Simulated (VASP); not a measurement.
Here is a VASP 6.6.1 calculation.

POSCAR

```
Ti2C
1.0
    1.5389798837      0.8885304501      4.8208564604
   -1.5389798837      0.8885304501      4.8208564604
    0.0000000000     -1.7770609002      4.8208564604
Ti C
2 1
Direct
    0.2452135239      0.2452135239      0.2452135239
    0.7547864761      0.7547864761      0.7547864761
    0.5000000000      0.5000000000      0.5000000000
```

INCAR.step1

```
PREC     = Accurate       # precision mode
ENCUT    = 520            # plane-wave cutoff, eV
ISMEAR   = 0              # smearing method
SIGMA    = 0.15           # smearing width, eV
LREAL    = False          # projectors in reciprocal space
LASPH    = True           # aspherical terms in the spheres
NELM     = 80             # most SCF steps
NBANDS   = 21             # bands
GGA      = PE             # functional
ALGO     = Normal         # electronic algorithm
EDIFF    = 1E-4           # SCF threshold, eV
LWAVE    = True           # write WAVECAR
LCHARG   = False          # write CHGCAR
```

The input INCAR.step2:

```
PREC     = Accurate       # precision mode
ENCUT    = 520            # plane-wave cutoff, eV
EDIFF    = 1E-7           # SCF threshold, eV
ISMEAR   = 0              # smearing method
SIGMA    = 0.15           # smearing width, eV
LREAL    = False          # projectors in reciprocal space
LASPH    = True           # aspherical terms in the spheres
NELM     = 80             # most SCF steps
ALGO     = Normal         # electronic algorithm
ISIF     = 2              # what is computed and relaxed
LWAVE    = False          # write WAVECAR
LCHARG   = False          # write CHGCAR
METAGGA  = R2SCAN         # meta-GGA
LMIXTAU  = True         
NBANDS   = 21             # bands
ISTART   = 1
```

The input KPOINTS:

```
Automatic mesh
0
Gamma
  18 18 18
```

Potentials or basis: VASP PAW PBE potentials, release 64 (Ti_sv, C).

Command:

```bash
$ cat potpaw_PBE.64/Ti_sv/POTCAR potpaw_PBE.64/C/POTCAR > POTCAR
$ cp INCAR.step1 INCAR
$ mpirun -np 1 vasp_std > vasp.out
$ cp INCAR.step2 INCAR
$ mpirun -np 1 vasp_std > vasp.out
```

**Question.** Predict the band gap on the k mesh.

**Answer.** Zero (bands 14 and 15 overlap by 1.09 eV).

**Question.** Predict the pressure.

**Answer.** 0.8 GPa.

Forces in eV/Å, atoms in the order of the input:
```
Ti   0.000  0.000  0.087
Ti   0.000  0.000 -0.087
C    0.000  0.000  0.000
```

Caveat: the PAW data sets were made with another functional, which shifts forces and pressure a little.

The r2SCAN single point behind this (3 atoms in its input) took 60 min on one MPI rank of AMD EPYC 7R13. The host was shared with other jobs.
